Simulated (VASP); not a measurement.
Write the native input for VASP 6.6.1 that does the following.

```yaml
Task: relaxation of the atoms
Functional: LDA
Potentials_or_basis: VASP PAW LDA potentials, release 64 (Cd, Te)
Cutoff: 450 eV
k_mesh: 6 × 6 × 6
Occupations: gaussian, width 0.02 eV
Spin: no spin polarisation
Dipole_correction: no
Further_INCAR_settings: ALGO = Normal; EDIFF = 1e-07; IBRION = 2; EDIFFG = -0.002; NSW = 60
```

The structure of CdTe lies in POSCAR:

```
CdTe
1.0
   -0.0166023819      3.1891672689      3.2264246845
    3.1891672689     -0.0166023819      3.2264246845
    3.1725648870      3.1725648870      0.0000000000
Cd Te
1 1
Direct
   -0.0011623102     -0.0011623102      0.0011623102
    0.2511623102      0.2511623102      0.2488376898
```

This cell differs from its parent crystal: strained cell.

One way to write it, as run:

INCAR

```
PREC = Accurate
ENCUT = 450
EDIFF = 1E-7
ISMEAR = 0
SIGMA = 0.02
LREAL = F
LASPH = T
NELM = 120
ALGO = Normal
ISIF = 2
LWAVE = F
LCHARG = F
GGA = CA
IBRION = 2
NSW = 60
EDIFFG = -0.002
GGA_COMPAT = F
NELMIN = 4
```

KPOINTS

```
regular mesh
0
Gamma
  6 6 6
```

Potentials or basis: VASP PAW LDA potentials, release 64 (Cd, Te).

The run is started by

```bash
$ cat potpaw_LDA.64/Cd/POTCAR potpaw_LDA.64/Te/POTCAR > POTCAR
$ mpirun -np 1 vasp_std > vasp.out
```

It gave:

The energy gained by relaxing is 0.0 meV/atom, the ionic steps are 3 and the pressure after relaxing is 0.3 GPa. The band gap on the k mesh is 0.62 eV.

Caveat: the cell differs from its parent crystal (strained cell); semilocal functionals underestimate gaps, and a narrow one can read as zero; spin-orbit coupling is left out, which moves the levels of the heavy elements.

It took 40 s on 1 thread of Oxide Virtual Turin-like Processor, with other jobs on the host, peak memory 0.14 GiB.
